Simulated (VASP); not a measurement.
A run of VASP 6.6.1 is set up as follows.

Contents of INCAR:

```
  PREC = Accurate
  ENCUT = 400
  EDIFF = 1E-6
  ISMEAR = 0
  SIGMA = 0.05
  LREAL = F
  LASPH = T
  NELM = 120
  ALGO = Normal
  ISIF = 2
  LWAVE = F
  LCHARG = F
  LDIPOL = T
  IDIPOL = 3
  DIPOL = 0.5 0.5 0.393
  GGA = PE
  IVDW = 12
  NBANDS = 33
  GGA_COMPAT = F
  NELMDL = -8
```

KPOINTS

```
regular mesh
0
Gamma
  12 12 1
```

The input POSCAR:

```
TiTeS
1.0
    3.5046558326      0.0000000000      0.0000000000
   -1.7523279163      3.0351209825      0.0000000000
    0.0000000000      0.0000000000     24.0051849294
Ti S Te
2 2 2
Direct
    0.0000000000      0.0000000000      0.2687078442
    0.0000000000      0.5000000000      0.5354482528
    0.3333333333      0.6666666666      0.3229110839
    0.3333333333      1.1666666666      0.5893852336
    0.3333333333      0.6666666666      0.1874595015
    0.3333333333      1.1666666666      0.4540129942
```

Potentials or basis: VASP PAW PBE potentials, release 64 (Ti_sv, S, Te).

Launch:

```console
$ cat potpaw_PBE.64/Ti_sv/POTCAR potpaw_PBE.64/S/POTCAR potpaw_PBE.64/Te/POTCAR > POTCAR
$ mpirun -np 1 vasp_std > vasp.out
```

(1) What does it give for the largest force?

(2) What does it give for the dispersion energy per atom?

Answers

(1) 0.045 eV/Å.

(2) -0.378 eV.

Caveat: the cell differs from its parent crystal (layers slid over each other, then relaxed in part).

Timing: the PBE+D3(BJ) single point behind this (6 atoms in its input) took 14 min (wall time) on one MPI rank of Intel Xeon 8259CL. The host was shared with other jobs, which can slow a run.
